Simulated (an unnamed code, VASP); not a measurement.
In in VASP and in the unnamed code

Contents of INCAR:

```
PREC     = Accurate       # precision mode
ENCUT    = 600            # plane-wave cutoff, eV
EDIFF    = 1E-7           # SCF threshold, eV
ISMEAR   = -1             # smearing method
SIGMA    = 0.1            # smearing width, eV
LREAL    = F              # projectors in reciprocal space
LASPH    = T              # aspherical terms in the spheres
NELM     = 80             # most SCF steps
ALGO     = Normal         # electronic algorithm
ISIF     = 3              # what is computed and relaxed
LWAVE    = F              # write WAVECAR
LCHARG   = F              # write CHGCAR
IBRION   = 2              # ionic algorithm
NSW      = 80             # ionic steps
EDIFFG   = -0.01          # ionic threshold
```

The input KPOINTS:

```
Automatic mesh
0
Gamma
  8 8 8
```

POSCAR

```
In
1.0
    0.0000000000      3.2801942926      3.2801942926
    3.2801942926      0.0000000000      3.2801942926
    3.2801942926      3.2801942926      0.0000000000
In
2
Direct
    0.1250000000      0.1250000000      0.1250000000
    0.8750000000      0.8750000000      0.8750000000
```

Input for the unnamed code:

```yaml
crystal:
  lattice:
    - [0.0, 3.2801942926, 3.2801942926]
    - [3.2801942926, 0.0, 3.2801942926]
    - [3.2801942926, 3.2801942926, 0.0]
  atoms:
    - { symbol: In, position: [0.125, 0.125, 0.125] }
    - { symbol: In, position: [0.875, 0.875, 0.875] }
hamiltonian:
  xc: lda
  pseudopotentials:
    kind: paw
    paw:
      In: "pseudopotentials/In.paw"
basis:
  ecutwfc: 420
  fft_grid_basis: typed
kpoints:
  mp_grid: { grid: [8, 8, 8], shift: [0, 0, 0] }
magnetization:
  spin_polarized: false
scf:
  occupations: { method: fermi_dirac, width: 0.1 }
relax:
  max_steps: 60
  f_tol: 0.01
  cell: {}
```

Alike in both runs: task relaxation of cell and atoms; functional LDA; k mesh 8 × 8 × 8; occupations fermi-dirac, width 0.1 eV; no spin polarisation.

|  | VASP | unnamed code |
| --- | --- | --- |
| version | VASP 6.6.1 | unnamed code |
| potentials or method | VASP PAW LDA potentials, release 64 (In_d), cutoff 600 eV | plane waves (420 eV) with PAW, scalar-relativistic |
| valence electrons in the cell | 26 | 26 |

VASP gave:

- relaxed volume (Å³/atom): 33.85
- relaxed cell length with the largest relative difference (Å): 4.575

Question: Which values does the unnamed code return?

Answer: Relaxed volume (Å³/atom): 33.76; relaxed cell length with the largest relative difference (Å): 4.571.

LDA's correlation is that of Perdew and Zunger in VASP and of Perdew and Wang (1992) in the unnamed code.
